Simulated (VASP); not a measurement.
## In: electric field gradients with PBE

The system is In.

```
CELL_PARAMETERS angstrom
0.00000 3.36477 3.36477
3.36477 0.00000 3.36477
3.36477 3.36477 0.00000
ATOMIC_POSITIONS crystal
In 0.00000 0.00000 0.00000
In 0.25000 0.25000 0.25000
```

* Program: VASP 6.6.1
* Task: electric field gradients
* Functional: PBE
* Potentials or basis: VASP PAW PBE potentials, release 64 (In_d)
* Cutoff: 520 eV
* k mesh: 9 × 9 × 9
* Occupations: fermi-dirac, width 0.05 eV
* Spin: no spin polarisation
* Dipole correction: no
* Further INCAR settings: ALGO = Normal; EDIFF = 1e-08; NBANDS = 20

```yaml
Pressure: 0.0 GPa
Band_gap_on_the_k_mesh: zero (band 13 reaches 5.86 eV, above the bottom of band 14 at 2.89 eV)
```

Levels at points of the mesh, in eV from the Fermi level:
| k point | band 9 | band 10 | band 11 | band 12 | band 13 | band 14 | band 15 | band 16 | band 17 | band 18 |
| --- | --- | --- | --- | --- | --- | --- | --- | --- | --- | --- |
| (0.00, 0.00, 0.00) | -14.14 | -14.14 | -7.84 | 1.92 | 2.24 | 2.24 | 2.24 | 3.91 | 3.91 | 3.91 |

Wall time 30 s on 1 thread of Intel(R) Xeon(R) Platinum 8559C (Emerald Rapids), on a shared host, peak memory 0.21 GiB.

Caveat: without QUAD_EFG the Cq values of the log hold for a quadrupole moment of 1 mb, not for the nuclei; spin-orbit coupling is left out, which moves the levels of the heavy elements.
